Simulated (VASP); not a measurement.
# Fe (Fm-3m) in VASP: notebook

Runs on Fe. Level: RPBE. Tasks: single point, relaxation of cell and atoms.

Everything below comes from runs of VASP 6.6.1. Logs are shortened: lines on timing, memory, paths and dates and some standing lists are left out, and cuts for length are marked.

### 1 The cell of the first run

Symmetry: Fm-3m, No. 225, cubic system. The conventional cell has a = 3.521 Å, b = 3.521 Å, c = 3.521 Å, α = 90.00°, β = 90.00°, γ = 90.00°. Fe (site symmetry m-3m) has 12 Fe at 2.49 Å within 3.3 Å.

### 2 Single point, RPBE (volume scaled by 1.04)

INCAR

```
SYSTEM = Fe
ALGO = Normal ; EDIFF = 1E-6
ENCUT = 520 ; GGA = RP
ISIF = 2 ; ISMEAR = -1
LASPH = .TRUE. ; LCHARG = .FALSE.
LREAL = .FALSE. ; LWAVE = .FALSE.
NBANDS = 10 ; NELM = 60
PREC = Accurate ; SIGMA = 0.1
```

KPOINTS

```
k-points
0
G
  17 17 17
  0 0 0
```

POSCAR

```
Fe
1.0
    0.0000000000      1.7607488052      1.7607488052
    1.7607488052      0.0000000000      1.7607488052
    1.7607488052      1.7607488052      0.0000000000
Fe
1
Direct
    0.0000000000      0.0000000000      0.0000000000
```

Potentials or basis: VASP PAW PBE potentials, release 64 (Fe).

On the command line:

```bash
> cat potpaw_PBE.64/Fe/POTCAR > POTCAR
> mpirun -np 1 vasp_std > vasp.out
```

OUTCAR:

```text
SYSTEM = Fe
   EDIFF = 1E-6
   ENCUT = 520
   GGA = RP
   ISIF = 2
   ISMEAR = -1
   LASPH = .TRUE.
   LREAL = .FALSE.
   NELM = 60
   PREC = Accurate

 ion  position               nearest neighbor table
   1  0.000  0.000  0.000-

  LATTYP: Found a face centered cubic cell.
 ALAT       =     3.5214976104

  Lattice vectors:

 A1 = (   0.0000000000,   1.7607488052,   1.7607488052)
 A2 = (   1.7607488052,   0.0000000000,   1.7607488052)
 A3 = (   1.7607488052,   1.7607488052,   0.0000000000)

Analysis of symmetry for initial positions (statically):
=====================================================================
 Subroutine PRICEL returns:
 Original cell was already a primitive cell.

 Routine SETGRP: Setting up the symmetry group for a
 face centered cubic supercell.

 Subroutine GETGRP returns: Found 48 space group operations
 (whereof 48 operations were pure point group operations)
 out of a pool of 48 trial point group operations.

The static configuration has the point symmetry O_h .

Analysis of symmetry for dynamics (positions and initial velocities):
=====================================================================
 Subroutine PRICEL returns:
 Original cell was already a primitive cell.

 Routine SETGRP: Setting up the symmetry group for a
 face centered cubic supercell.

 Subroutine GETGRP returns: Found 48 space group operations
 (whereof 48 operations were pure point group operations)
 out of a pool of 48 trial point group operations.

The dynamic configuration has the point symmetry O_h .

 Subroutine INISYM returns: Found 48 space group operations
 (whereof 48 operations are pure point group operations),
 and found     1 'primitive' translations

----------------------------------------------------------------------------------------

                                     Primitive cell

  volume of cell :      10.9175

  direct lattice vectors                    reciprocal lattice vectors
     0.000000000  1.760748805  1.760748805    -0.283970092  0.283970092  0.283970092
     1.760748805  0.000000000  1.760748805     0.283970092 -0.283970092  0.283970092
     1.760748805  1.760748805  0.000000000     0.283970092  0.283970092 -0.283970092

  length of vectors
     2.490074840  2.490074840  2.490074840     0.491850627  0.491850627  0.491850627

  position of ions in fractional coordinates (direct lattice)
     0.000000000  0.000000000  0.000000000

  ion indices of the primitive-cell ions
   primitive index   ion index
                 1           1

----------------------------------------------------------------------------------------

 KPOINTS: k-points

Automatic generation of k-mesh.
 Grid dimensions read from file:
 generate k-points for:   17   17   17

 Generating k-lattice:

  Cartesian coordinates                     Fractional coordinates (reciprocal lattice)
    -0.016704123  0.016704123  0.016704123     0.058823529  0.000000000  0.000000000
     0.016704123 -0.016704123  0.016704123     0.000000000  0.058823529  0.000000000
     0.016704123  0.016704123 -0.016704123     0.000000000  0.000000000  0.058823529

  Length of vectors
     0.028932390  0.028932390  0.028932390

  Shift w.r.t. Gamma in fractional coordinates (k-lattice)
     0.000000000  0.000000000  0.000000000

 Subroutine IBZKPT returns following result:
 ===========================================

 Found    165 irreducible k-points:

 Following reciprocal coordinates:
            Coordinates               Weight
  0.000000  0.000000  0.000000      1.000000
  0.058824  0.000000  0.000000      8.000000
  0.117647  0.000000  0.000000      8.000000
  0.176471  0.000000  0.000000      8.000000
  0.235294  0.000000  0.000000      8.000000
  0.294118  0.000000  0.000000      8.000000
[... 16 lines left out ...]
 -0.176471  0.058824  0.000000     24.000000
 -0.117647  0.058824  0.000000     24.000000
 [... further k-points ...]
   k-points           NKPTS =    165   k-points in BZ     NKDIM =    165   number of bands    NBANDS=     10
   number of dos      NEDOS =    301   number of ions     NIONS =      1
   total plane-waves  NPLWV =   8000
   dimension x,y,z NGX =    20 NGY =   20 NGZ =   20
   dimension x,y,z NGXF=    40 NGYF=   40 NGZF=   40
   ions per type =               1
   NGX,Y,Z   is equivalent  to a cutoff of  13.35, 13.35, 13.35 a.u.
   NGXF,Y,Z  is equivalent  to a cutoff of  26.71, 26.71, 26.71 a.u.
 SYSTEM =  Fe
   PREC   = accura    normal or accurate (medium, high low for compatibility)
   ISTART =      0    job   : 0-new  1-cont  2-samecut
   ICHARG =      2    charge: 1-file 2-atom 10-const
   ISPIN  =      1    spin polarized calculation?
   LNONCOLLINEAR =      F non collinear calculations
   LSORBIT =      F    spin-orbit coupling
   LASPH  =      T    aspherical Exc in radial PAW
   ENCUT  =  520.0 eV  38.22 Ry    6.18 a.u.   4.63  4.63  4.63*2*pi/ulx,y,z
   NELM   =     60;   NELMIN=  2; NELMDL= -5     # of ELM steps
   EDIFF  = 0.1E-05   stopping-criterion for ELM
   LREAL  =      F    real-space projection
   EDIFFG = 0.1E-04   stopping-criterion for IOM
   NSW    =      0    number of steps for IOM
   IBRION =     -1    ionic relax: 0-MD 1-quasi-New 2-CG
   NFREE  =      0    steps in history (QN), initial steepest desc. (CG)
   ISIF   =      2    stress and relaxation
   ISYM   =      2    0-nonsym 1-usesym 2-fastsym
   POTIM  = 0.5000    time-step for ionic-motion
   TEBEG  =    0.0;   TEEND  =   0.0 temperature during run
   PSTRESS=    0.0 pullay stress
   NELECT =       8.0000    total number of electrons
   NUPDOWN=      -1.0000    fix difference up-down
   EMIN   =  10.00;   EMAX   =-10.00  energy-range for DOS
   EFERMI =   0.00;   METHOD = LEGACY
   ISMEAR =    -1;   SIGMA  =   0.10  broadening in eV -4-tet -1-fermi 0-gaus
   EFERMI_NEDOS =   21; number of points for ismear=-14 and -15
   IALGO  =     38    algorithm
   IMIX   =      4    mixing-type and parameters
     AMIX     =   0.40;   BMIX     =  1.00
     AMIX_MAG =   1.60;   BMIX_MAG =  1.00
  volume/ion in A,a.u.               =      10.92        73.67
  Fermi-wavevector in a.u.,A,eV,Ry     =   1.475924  2.789093 29.638287  2.178353
  Thomas-Fermi vector in A             =   2.590514
   LORBIT       =      0    0 simple, 1 ext, 2 COOP (PROOUT), +10 PAW based schemes
   GGA     = RP    functional components
   LHFCALC =     F    Hartree Fock is set to
   AEXX    =    0.0000 exact exchange contribution
   IVDW    =     0    specifies the selected vdW correction
   LEPSILON=     F    determine dielectric tensor
   LRPA    =     F    only Hartree local field effects (RPA)
 non-spin polarized calculation
  energy-cutoff  :      520.00
  volume of cell :       10.92
 maximum number of plane-waves:       306
   NGX =  9   NGY =  9   NGZ =  9

 number of electron       7.9999997 magnetization

 Free energy of the ion-electron system (eV)
  ---------------------------------------------------
  ext. energy  EPLUGINS =         0.00000000
  ---------------------------------------------------
  free energy    TOTEN  =        -7.52438730 eV

  energy without entropy =       -7.45914470  energy(sigma->0) =       -7.49176600

 E-fermi :   6.2287     XC(G=0): -13.3072

 val. band max:        6.2249395781   @ k =   0.2941   0.1176   0.0000
 cond. band min:       6.2360462572   @ k =   0.1765   0.0588   0.0000
 fundamental gap:      0.0111066791
 Fermi energy:         6.2287242164

 k-point     1 :       0.0000    0.0000    0.0000
  band No.  band energies     occupation
      1      -2.2408      2.00000
      2       4.7510      2.00000
      3       4.7510      2.00000
      4       4.7510      2.00000
      5       6.1550      1.35289
      6       6.1550      1.35289
      7      28.9494      0.00000
      8      34.0464      0.00000
      9      34.0464      0.00000
     10      34.0464      0.00000

 k-point     2 :       0.0588    0.0000    0.0000
  band No.  band energies     occupation
      1      -2.1007      2.00000
      2       4.7008      2.00000
      3       4.7903      2.00000
      4       4.7903      2.00000
      5       6.1363      1.43177
      6       6.1363      1.43177
      7      28.7632      0.00000
      8      32.3922      0.00000
      9      33.8518      0.00000
     10      33.8518      0.00000

 k-point     3 :       0.1176    0.0000    0.0000
  band No.  band energies     occupation
      1      -1.6894      2.00000
      2       4.5664      2.00000
      3       4.8900      2.00000
      4       4.8900      2.00000
      5       6.0989      1.57124
      6       6.0989      1.57124
      7      27.6197      0.00000
      8      30.6312      0.00000
      9      33.4428      0.00000
     10      33.4428      0.00000

 k-point     4 :       0.1765    0.0000    0.0000
  band No.  band energies     occupation
      1      -1.0381      2.00000
      2       4.3959      2.00000
      3       4.9904      1.99999
      4       4.9904      1.99999
      5       6.1022      1.55976
      6       6.1022      1.55976
      7      25.2139      0.00000
      8      29.9541      0.00000
      9      33.0268      0.00000
     10      33.0268      0.00000
[... 222 lines left out ...]
 k-point    22 :      -0.2353    0.0588    0.0000
  band No.  band energies     occupation
      1       0.1842      2.00000
      2       4.1930      2.00000
      3       4.9728      1.99999
      4       5.0571      1.99998
      5       6.0863      1.61207
      6       6.5485      0.07848
      7      21.7046      0.00000
      8      28.1847      0.00000
      9      31.7657      0.00000
     10      34.4835      0.00000

 k-point    23 :      -0.1765    0.0588    0.0000
  band No.  band energies     occupation
      1      -0.6647      2.00000
      2       4.2833      2.00000
      3       5.0182      1.99999
      4       5.0688      1.99998
      5       5.9356      1.89877
      6       6.3219      0.56494
      7      24.4027      0.00000
      8      28.6602      0.00000
      9      32.3066      0.00000
     10      34.6089      0.00000

 k-point    24 :      -0.1176    0.0588    0.0000
  band No.  band energies     occupation
      1      -1.3780      2.00000
      2       4.4525      2.00000
      3       4.9653      1.99999
      4       4.9685      1.99999
      5       5.9561      1.87711
      6       6.2089      1.09876
      7      26.9548      0.00000
      8      29.3333      0.00000
      9      32.5810      0.00000
     10      34.7118      0.00000

 [... further k-points ...]
[... 5 lines left out ...]
  --------------------------------------------------------------------------------------
  -------------------------------------------------------------------------------------
  Total       -0.6590750     -0.6590750     -0.6590750      0.0000000      0.0000000      0.0000000
  in kB      -96.7215498    -96.7215498    -96.7215498      0.0000000      0.0000000      0.0000000
  external PRESSURE =     -96.7215498 kB  Pullay stress =       0.0000000 kB

 VOLUME and BASIS-vectors are now :
 -----------------------------------------------------------------------------
  energy-cutoff  :      520.00
  volume of cell :       10.92
      direct lattice vectors                 reciprocal lattice vectors
     0.000000000  1.760748805  1.760748805    -0.283970092  0.283970092  0.283970092
     1.760748805  0.000000000  1.760748805     0.283970092 -0.283970092  0.283970092
     1.760748805  1.760748805  0.000000000     0.283970092  0.283970092 -0.283970092

 POSITION                                       TOTAL-FORCE (eV/Angst)
 -----------------------------------------------------------------------------------
      0.00000      0.00000      0.00000         0.000000      0.000000      0.000000
 -----------------------------------------------------------------------------------
    total drift:                               -0.000000     -0.000000     -0.000000

  FREE ENERGIE OF THE ION-ELECTRON SYSTEM (eV)
  ---------------------------------------------------
  free  energy   TOTEN  =        -7.5243872990 eV

  energy  without entropy=       -7.4591447031  energy(sigma->0) =       -7.49176600
```

It took 40 s on 1 thread of AMD EPYC 7R13, shared host; peak memory 0.11 GiB.

Results:

| Item | Value |
| --- | --- |
| Free energy | -7.5244 eV |
| Pressure | -9.7 GPa |
| Band gap on the k mesh | zero (band 4 reaches 7.34 eV, above the bottom of band 5 at 5.54 eV) |

Levels at points of the mesh, in eV from the Fermi level:
| k point | band 2 | band 3 | band 4 | band 5 | band 6 | band 7 |
| --- | --- | --- | --- | --- | --- | --- |
| (0.00, 0.00, 0.00) | -1.48 | -1.48 | -1.48 | -0.07 | -0.07 | 22.72 |

Caveat: the PAW data sets were made with another functional, which shifts forces and pressure a little; the run has no spin polarisation.

(Part 1 of 3 ends here.)
